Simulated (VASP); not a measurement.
# CoO in VASP: further runs

Aim: see how the results for CoO move with the level of theory and the settings. Levels: PBE+D3(BJ), PBE. Tasks: relaxation of cell and atoms, single point.

Everything below comes from runs of VASP 6.6.1. Logs are shortened: lines on timing, memory, paths and dates and some standing lists are left out, and cuts for length are marked.

## 1. The cell of the first run

The structure is hexagonal, space group P-6m2 (No. 187). The conventional cell has a = 2.856 Å, b = 2.856 Å, c = 2.788 Å, α = 90.00°, β = 90.00°, γ = 120.00°. Within 2.9 Å of Co (site symmetry -6m2) lie 6 O at 2.16 Å and 8 Co at 2.79 to 2.86 Å. Within 2.9 Å of O (site symmetry -6m2) lie 6 Co at 2.16 Å and 8 O at 2.79 to 2.86 Å.

## 2. Relaxation of cell and atoms, PBE+D3(BJ), collinear spin, ferromagnetic start

File INCAR:

```
PREC = Accurate
ENCUT = 600
EDIFF = 1E-6
ISMEAR = -1
SIGMA = 0.05
LREAL = F
LASPH = T
NELM = 150
ALGO = Normal
ISIF = 3
LWAVE = F
LCHARG = F
ISPIN = 2
MAGMOM = 2 0
LORBIT = 11
LMAXMIX = 4
GGA = PE
IVDW = 12
IBRION = 2
NSW = 60
EDIFFG = -0.01
```

File KPOINTS:

```
Automatic mesh
0
Gamma
  11 11 10
```

File POSCAR:

```
CoO
1.0
    2.8562992300      0.0000000000      0.0000000000
   -1.4281496100      2.4736276900      0.0000000000
    0.0000000000      0.0000000000      2.7876065300
Co O
1 1
Direct
    0.0000000000      0.0000000000      0.0000000000
    0.6666666667      0.3333333333      0.5000000000
```

Potentials or basis: VASP PAW PBE potentials, release 64 (Co, O).

Launch:

```
$ cat potpaw_PBE.64/Co/POTCAR potpaw_PBE.64/O/POTCAR > POTCAR
$ mpirun -np 1 vasp_std > vasp.out
```

OUTCAR:

```text
PREC = Accurate
   ENCUT = 600
   EDIFF = 1E-6
   ISMEAR = -1
   LREAL = F
   LASPH = T
   NELM = 150
   ISIF = 3
   ISPIN = 2
   LORBIT = 11
   GGA = PE
   IVDW = 12
   IBRION = 2
   NSW = 60
   EDIFFG = -0.01
 IVDW          = 12

 ion  position               nearest neighbor table
   1  0.000  0.000  0.000-   2 2.16   2 2.16   2 2.16   2 2.16   2 2.16   2 2.16
   2  0.667  0.333  0.500-   1 2.16   1 2.16   1 2.16   1 2.16   1 2.16   1 2.16

  LATTYP: Found a hexagonal cell.
 ALAT       =     2.8562992300
 C/A-ratio  =     0.9759504539

  Lattice vectors:

 A1 = (   2.8562992300,   0.0000000000,   0.0000000000)
 A2 = (  -1.4281496100,   2.4736276900,   0.0000000000)
 A3 = (   0.0000000000,   0.0000000000,   2.7876065300)

Analysis of symmetry for initial positions (statically):
=====================================================================
 Subroutine PRICEL returns:
 Original cell was already a primitive cell.

 Routine SETGRP: Setting up the symmetry group for a
 hexagonal supercell.

 Subroutine GETGRP returns: Found 12 space group operations
 (whereof 12 operations were pure point group operations)
 out of a pool of 24 trial point group operations.

The static configuration has the point symmetry D_3h.

Analysis of symmetry for dynamics (positions and initial velocities):
=====================================================================
 Subroutine PRICEL returns:
 Original cell was already a primitive cell.

 Routine SETGRP: Setting up the symmetry group for a
 hexagonal supercell.

 Subroutine GETGRP returns: Found 12 space group operations
 (whereof 12 operations were pure point group operations)
 out of a pool of 24 trial point group operations.

The dynamic configuration has the point symmetry D_3h.

Analysis of structural, dynamic, and magnetic symmetry:
=====================================================================
 Subroutine PRICEL returns:
 Original cell was already a primitive cell.

 Routine SETGRP: Setting up the symmetry group for a
 hexagonal supercell.

 Subroutine GETGRP returns: Found 12 space group operations
 (whereof 12 operations were pure point group operations)
 out of a pool of 24 trial point group operations.

The overall configuration has the point symmetry D_3h.

 Subroutine INISYM returns: Found 12 space group operations
 (whereof 12 operations are pure point group operations),
 and found     1 'primitive' translations

----------------------------------------------------------------------------------------

                                     Primitive cell

  volume of cell :      19.6956

  direct lattice vectors                    reciprocal lattice vectors
     2.856299230  0.000000000  0.000000000     0.350103375  0.202132277  0.000000000
    -1.428149610  2.473627690  0.000000000     0.000000000  0.404264556  0.000000000
     0.000000000  0.000000000  2.787606530     0.000000000  0.000000000  0.358730685

  length of vectors
     2.856299230  2.856299224  2.787606530     0.404264555  0.404264556  0.358730685

  position of ions in fractional coordinates (direct lattice)
     0.000000000  0.000000000  0.000000000
     0.666666667  0.333333333  0.500000000

  ion indices of the primitive-cell ions
   primitive index   ion index
                 1           1
                 2           2

----------------------------------------------------------------------------------------

 KPOINTS: Automatic mesh

Automatic generation of k-mesh.
 Grid dimensions read from file:
 generate k-points for:   11   11   10

 Generating k-lattice:

  Cartesian coordinates                     Fractional coordinates (reciprocal lattice)
     0.031827580  0.018375662  0.000000000     0.090909091  0.000000000  0.000000000
     0.000000000  0.036751323  0.000000000     0.000000000  0.090909091  0.000000000
     0.000000000  0.000000000  0.035873068     0.000000000  0.000000000  0.100000000

  Length of vectors
     0.036751323  0.036751323  0.035873068

  Shift w.r.t. Gamma in fractional coordinates (k-lattice)
[... 52 lines left out ...]
  Total      -0.61375    -0.61375    -1.15175    -0.00000     0.00000     0.00000
  in kB     -49.92685   -49.92685   -93.69125    -0.00000     0.00000     0.00000
  external pressure =      -64.51 kB  Pullay stress =        0.00 kB
[... 261 lines left out ...]
  energy  without entropy=      -13.3783101433  energy(sigma->0) =      -13.39146218

--------------------------------------- Ionic step        8  -------------------------------------------

 number of electron      14.9999997 magnetization       2.9996910

 Free energy of the ion-electron system (eV)
  ---------------------------------------------------
  ext. energy  EPLUGINS =         0.00000000
  ---------------------------------------------------
  free energy    TOTEN  =       -12.93716801 eV

  energy without entropy =      -12.91095782  energy(sigma->0) =      -12.92406292

 E-fermi :   8.5727     XC(G=0): -12.7202

 val. band max:        8.5706675726   @ k =   0.1818   0.1818   0.0000
 cond. band min:       8.5745029402   @ k =   0.2727   0.0000   0.0000
 fundamental gap:      0.0038353676
 Fermi energy:         8.5727229280

 spin component 1

 k-point     1 :       0.0000    0.0000    0.0000
  band No.  band energies     occupation
      1     -12.1753      1.00000
      2       3.4874      1.00000
      3       3.4874      1.00000
      4       4.0793      1.00000
      5       4.7693      1.00000
      6       5.6504      1.00000
      7       5.6504      1.00000
      8       7.5611      1.00000
      9       7.5611      1.00000
     10       9.4113      0.00000
     11      23.3225      0.00000
     12      25.0005      0.00000
[... 331 lines left out ...]
 k-point    24 :       0.1818    0.0909    0.1000
  band No.  band energies     occupation
      1     -11.5469      1.00000
      2       1.9668      1.00000
      3       3.2201      1.00000
      4       3.7280      1.00000
      5       4.6068      1.00000
      6       5.5159      1.00000
      7       6.4510      1.00000
      8       6.8997      1.00000
      9       7.2433      1.00000
     10      12.3257      0.00000
     11      20.8546      0.00000
     12      23.3595      0.00000

 [... further k-points ...]

 spin component 2

 k-point     1 :       0.0000    0.0000    0.0000
  band No.  band energies     occupation
      1     -11.5184      1.00000
      2       4.8001      1.00000
      3       4.8001      1.00000
      4       5.4611      1.00000
      5       5.8205      1.00000
      6       8.8133      0.00807
      7       8.8133      0.00807
      8       9.4039      0.00000
      9       9.4039      0.00000
     10      10.0221      0.00000
     11      23.7501      0.00000
     12      25.5940      0.00000
[... 331 lines left out ...]
 k-point    24 :       0.1818    0.0909    0.1000
  band No.  band energies     occupation
      1     -10.8579      1.00000
      2       2.8360      1.00000
      3       4.3781      1.00000
      4       4.8568      1.00000
      5       6.5242      1.00000
      6       8.3865      0.97646
      7       8.7596      0.02326
      8       9.2292      0.00000
      9       9.5627      0.00000
     10      13.0335      0.00000
     11      21.5320      0.00000
     12      23.8552      0.00000

 [... further k-points ...]

------------------------ aborting loop because EDIFF is reached ----------------------------------------

 Edisp (eV)   -0.46752

 E8    (eV) :    -0.1786

  FORCE on cell =-STRESS in cart. coord.  units (eV):
  Direction    XX          YY          ZZ          XY          YZ          ZX
  --------------------------------------------------------------------------------------
  -------------------------------------------------------------------------------------
  Total       0.00364     0.00364     0.00610     0.00000     0.00000     0.00000
  in kB       0.31691     0.31691     0.53164     0.00000     0.00000     0.00000
  external pressure =        0.39 kB  Pullay stress =        0.00 kB
[... 17 lines left out ...]
  FREE ENERGIE OF THE ION-ELECTRON SYSTEM (eV)
  ---------------------------------------------------
  free  energy   TOTEN  =       -13.4046865575 eV

  energy  without entropy=      -13.3784763717  energy(sigma->0) =      -13.39158146

 reached required accuracy - stopping structural energy minimisation

 total charge

# of ion       s       p       d       tot
------------------------------------------
    1        0.316   0.412   7.162   7.890
    2        1.560   3.418   0.000   4.978
--------------------------------------------------
tot          1.876   3.830   7.162  12.868

 magnetization (x)

# of ion       s       p       d       tot
------------------------------------------
    1        0.006   0.007   2.528   2.541
    2        0.027   0.385   0.000   0.413
--------------------------------------------------
tot          0.033   0.393   2.528   2.954
```

Wall time 2.6 min (1 thread of Intel Xeon Platinum 8488C (Sapphire Rapids), shared host); peak memory 0.21 GiB.

Results:

```yaml
Free_energy: -13.4047 eV
Relaxed_volume: 9.19 Å³/atom
Relaxed_cell: a = 2.800 Å, b = 2.800 Å, c = 2.708 Å, α = 90.00°, β = 90.00°, γ = 120.00°
Space_group_after_relaxing_to_0.1_Å: P-6m2 (No. 187)
Energy_gained_by_relaxing: 26.2 meV/atom
Ionic_steps: 8
Pressure_after_relaxing: 0.0 GPa
Band_gap_on_the_k_mesh: zero (filled and empty bands overlap)
Net_moment: 3.00 μB per cell
Site_moments: Co +2.54; O +0.41 μB
Valence_electrons_inside_the_program's_atomic_spheres: Co 7.89; O 4.98
Dispersion_energy_per_atom: -0.234 eV
```

The path:
| step | energy change (eV) | largest force (eV/Å) | pressure (GPa) | volume (Å³) |
| --- | --- | --- | --- | --- |
| 1 | 0.0000 | 0.0000 | -6.45 | 19.70 |
| 2 | -0.0512 | 0.0000 | -1.84 | 18.59 |
| 3 | -0.0518 | 0.0000 | -1.02 | 18.51 |
| 4 | -0.0518 | 0.0000 | 0.75 | 18.35 |
| 5 | -0.0521 | 0.0000 | -0.09 | 18.43 |
| 6 | -0.0520 | 0.0000 | -0.37 | 18.45 |
| 7 | -0.0522 | 0.0000 | -0.17 | 18.42 |
| 8 | -0.0523 | 0.0000 | 0.04 | 18.39 |

Final structure:
```yaml
crystal:
  lattice:
    - [2.80005, 0.00000, 0.00000]
    - [-1.40003, 2.42492, 0.00000]
    - [0.00000, 0.00000, 2.70839]
  atoms:
    - { symbol: Co, position: [0.00000, 0.00000, 0.00000] }
    - { symbol: O, position: [0.66667, 0.33333, 0.50000] }
```

Levels at points of the mesh, in eV from the Fermi level:
Spin up:
```
           k point  band 7  band 8  band 9  band 10  band 11  band 12
(0.00, 0.00, 0.00)   -2.92   -1.01   -1.01     0.84    14.75    16.43
(0.00, 0.00, 0.50)   -2.24   -1.25   -1.25     6.97     7.10    21.90
```
Spin down:
```tsv
k point	band 3	band 4	band 5	band 6	band 7	band 8	band 9	band 10
(0.00, 0.00, 0.00)	-3.77	-3.11	-2.75	0.24	0.24	0.83	0.83	1.45
(0.00, 0.00, 0.50)	-3.11	-3.11	-1.04	-1.04	-0.13	0.95	0.95	7.57
```

Caveat: a cell with one magnetic atom can't hold antiferromagnetic order, which such compounds often take; semilocal functionals often make such compounds metallic where correlation or magnetic order opens a gap, which also shifts bond lengths. With open d or f shells a metallic result of PBE can be an artefact of self-interaction; +U or a hybrid may open a gap.

## 3. Single point, PBE, collinear spin, ferromagnetic start

File INCAR:

```
SYSTEM = CoO
  PREC = Accurate
  ENCUT = 600
  EDIFF = 1E-6
  ISMEAR = -1
  SIGMA = 0.05
  LREAL = .FALSE.
  LASPH = .TRUE.
  NELM = 200
  ALGO = Normal
  ISIF = 2
  LWAVE = .FALSE.
  LCHARG = .FALSE.
  ISPIN = 2
  MAGMOM = 2 0
  LORBIT = 11
  LMAXMIX = 4
  GGA = PE
  NBANDS = 22
  GGA_COMPAT = .FALSE.
```

File KPOINTS:

```
regular mesh
0
G
  11 11 10
  0 0 0
```

POSCAR is that of step 2.

Potentials or basis: VASP PAW PBE potentials, release 64 (Co_sv, O).

Launch:

```
$ cat potpaw_PBE.64/Co_sv/POTCAR potpaw_PBE.64/O/POTCAR > POTCAR
$ mpirun -np 1 vasp_std > vasp.out
```

Run time: 2.2 min. Hardware: 1 thread of Intel Xeon Platinum 8259CL at 2.50GHz (Skylake/Cascade Lake), shared host; peak memory 0.2 GiB.

It converged, with:

| Property | Result |
| --- | --- |
| Free energy | -12.9942 eV |
| Pressure | -10.1 GPa |
| Band gap on the k mesh | zero (filled and empty bands overlap) |
| Net moment | 3.00 μB per cell |
| Site moments | Co +2.53; O +0.39 μB |
| Valence electrons inside the program's atomic spheres | Co 14.85; O 4.95 |

Stress tensor (GPa, compression positive):
```
 -8.53   0.00   0.00
  0.00  -8.53   0.00
  0.00   0.00 -13.10
```

Levels at points of the mesh, in eV from the Fermi level:
Spin up:
```
           k point  band 9  band 10  band 11  band 12  band 13  band 14  band 15  band 16  band 17  band 18
(0.00, 0.00, 0.00)   -3.60    -2.96    -2.96    -1.04    -1.04     0.44    14.30    15.95    15.95    17.87
(0.00, 0.00, 0.50)   -3.24    -3.24    -2.20    -1.25    -1.25     6.45     6.69    20.81    20.81    21.22
```
Spin down:
| k point | band 6 | band 7 | band 8 | band 9 | band 10 | band 11 | band 12 | band 13 | band 14 | band 15 |
| --- | --- | --- | --- | --- | --- | --- | --- | --- | --- | --- |
| (0.00, 0.00, 0.00) | -3.41 | -3.41 | -2.96 | -2.57 | 0.35 | 0.35 | 0.75 | 0.75 | 1.05 | 14.69 |
| (0.00, 0.00, 0.50) | -7.98 | -2.78 | -2.78 | -0.93 | -0.93 | -0.22 | 0.99 | 0.99 | 7.12 | 7.13 |

Caveat: the cell stands under tension; a cell with one magnetic atom can't hold antiferromagnetic order, which such compounds often take; semilocal functionals often make such compounds metallic where correlation or magnetic order opens a gap, which also shifts bond lengths.

## 4. Single point, PBE, collinear spin, ferromagnetic start (atoms moved at random)

File INCAR:

```
PREC = Accurate
ENCUT = 520
EDIFF = 1E-6
ISMEAR = -1
SIGMA = 0.05
LREAL = False
LASPH = True
NELM = 150
ALGO = Normal
ISIF = 2
LWAVE = False
LCHARG = False
ISPIN = 2
MAGMOM = 2 0
LORBIT = 11
LMAXMIX = 4
GGA = PE
NBANDS = 18
```

File KPOINTS:

```
Automatic mesh
0
Gamma
  11 11 10
```

File POSCAR:

```
CoO
1.0
    2.8562992300      0.0000000000      0.0000000000
   -1.4281496100      2.4736276900      0.0000000000
    0.0000000000      0.0000000000      2.7876065300
Co O
1 1
Direct
    0.0117820000      0.0045690000     -0.0189760000
    0.6454250000      0.3278740000      0.5075580000
```

Potentials or basis: VASP PAW PBE potentials, release 64 (Co, O).

Launch:

```
$ cat potpaw_PBE.64/Co/POTCAR potpaw_PBE.64/O/POTCAR > POTCAR
$ mpirun -np 1 vasp_std > vasp.out
```

Run time: 2.8 min. Hardware: 1 thread of Intel Xeon 6975P-C (Granite Rapids), shared host; peak memory 0.42 GiB.

The run converged. Its results:

* Free energy: -12.9026 eV
* Pressure: -7.3 GPa
* Largest force: 0.219 eV/Å
* Band gap on the k mesh: zero (filled and empty bands overlap)
* Net moment: 3.00 μB per cell
* Site moments: Co +2.55; O +0.40 μB
* Valence electrons inside the program's atomic spheres: Co 7.79; O 4.95

Forces on the atoms (eV/Å):
```
Co  -0.186 -0.059  0.101
O    0.186  0.059 -0.101
```

Stress tensor (GPa, compression positive):
```
 -5.66   0.01  -0.80
  0.01  -5.75  -0.32
 -0.80  -0.32 -10.53
```

Levels at points of the mesh, in eV from the Fermi level:
Spin up:
| k point | band 5 | band 6 | band 7 | band 8 | band 9 | band 10 | band 11 | band 12 | band 13 | band 14 |
| --- | --- | --- | --- | --- | --- | --- | --- | --- | --- | --- |
| (0.00, 0.00, 0.00) | -3.45 | -2.89 | -2.84 | -1.10 | -0.93 | 0.53 | 14.29 | 15.83 | 16.34 | 18.09 |
| (0.00, 0.00, 0.50) | -3.31 | -3.10 | -2.20 | -1.52 | -0.87 | 6.46 | 6.82 | 20.75 | 21.10 | 21.17 |
Spin down:
```csv
k point,band 2,band 3,band 4,band 5,band 6,band 7,band 8,band 9,band 10,band 11
"(0.00, 0.00, 0.00)",-3.43,-3.36,-3.12,-2.25,0.18,0.30,0.61,1.02,1.23,14.68
"(0.00, 0.00, 0.50)",-7.89,-3.10,-2.45,-1.03,-0.80,-0.17,0.65,1.35,7.13,7.29
```

Caveat: the cell differs from its parent crystal (atoms moved at random); the cell stands under tension; a cell with one magnetic atom can't hold antiferromagnetic order, which such compounds often take; semilocal functionals often make such compounds metallic where correlation or magnetic order opens a gap, which also shifts bond lengths.

## 5. Single point, PBE

File INCAR:

```
SYSTEM = CoO
PREC = Accurate ; ENCUT = 520
EDIFF = 1E-6 ; ISMEAR = -1
SIGMA = 0.05 ; LREAL = .False.
LASPH = .True. ; NELM = 60
ALGO = Normal ; ISIF = 2
LWAVE = .False. ; LCHARG = .True.
GGA = PE ; LELF = .True.
LVHAR = .True. ; NBANDS = 14
```

File KPOINTS:

```
Automatic mesh
0
Gamma
  11 11 10
  0 0 0
```

File POSCAR:

```
CoO
1.0
    2.8562992300      0.0000000000      0.0000000000
   -1.4281496100      2.4736276900      0.0000000000
    0.0000000000      0.0000000000      2.7876065300
Co O
1 1
Direct
    0.0000000000      0.0000000000      0.0000000000
    0.6666666667      0.3333333333      0.5000000000
```

Launch:

```
$ cat potpaw_PBE.64/Co/POTCAR potpaw_PBE.64/O/POTCAR > POTCAR
$ mpirun -np 1 vasp_std > vasp.out
```

Wall time 43 s (1 thread of Intel Xeon 8259CL, shared host); peak memory 0.16 GiB.

Results (log left out):

```
Free energy            : -12.2848 eV
Pressure               : -19.2 GPa
Band gap on the k mesh : zero (an odd number of electrons rules out a gap without spin polarisation)
```

Stress tensor (GPa, compression positive):
```
-17.32   0.00   0.00
  0.00 -17.32   0.00
  0.00   0.00 -22.87
```

Levels at points of the mesh, in eV from the Fermi level:
```
           k point  band 6  band 7  band 8  band 9  band 10  band 11
(0.00, 0.00, 0.00)   -0.51   -0.51    0.20    0.20     1.04    14.92
(0.00, 0.00, 0.50)   -1.26   -0.43    0.13    0.13     6.93     7.14
```

Caveat: the cell stands under tension; an odd number of electrons without spin polarisation forces a metal; a magnetic or distorted state may lie lower; the run has no spin polarisation; semilocal functionals often make such compounds metallic where correlation or magnetic order opens a gap, which also shifts bond lengths. Spin polarisation is off, so any magnetic state and its effect on volume and gap are missing.

## 6. Summary

| task | level | potentials or basis | spin | cell | cutoff (eV) | gap on the mesh (eV) | pressure (GPa) | moment (μB) |
| --- | --- | --- | --- | --- | --- | --- | --- | --- |
| relaxation of cell and atoms | PBE+D3(BJ) | VASP PAW PBE potentials, release 64 (Co, O) | collinear, ferromagnetic start | relaxed, atomic positions A | 600 | none | 0.0 | 3.00 |
| single point | PBE | VASP PAW PBE potentials, release 64 (Co_sv, O) | collinear, ferromagnetic start | as given, atomic positions A | 600 | none | -10.1 | 3.00 |
| single point | PBE | VASP PAW PBE potentials, release 64 (Co, O) | collinear, ferromagnetic start | as given, atomic positions B | 520 | none | -7.3 | 3.00 |
| single point | PBE | VASP PAW PBE potentials, release 64 (Co, O) | off | as given, atomic positions A | 520 | none | -19.2 | - |

Alike in all rows: k mesh 11 × 11 × 10; smearing fermi-dirac 0.05 eV.

Caveats: semilocal functionals often make such compounds metallic where correlation or magnetic order opens a gap, which also shifts bond lengths; a cell with one magnetic atom can't hold antiferromagnetic order, which such compounds often take (at least some runs); the cell stands under tension (at least some runs); an odd number of electrons without spin polarisation forces a metal (at least some runs); a magnetic or distorted state may lie lower (at least some runs).

Total energies depend on the potentials used, so only differences within one code and one set of settings carry meaning.
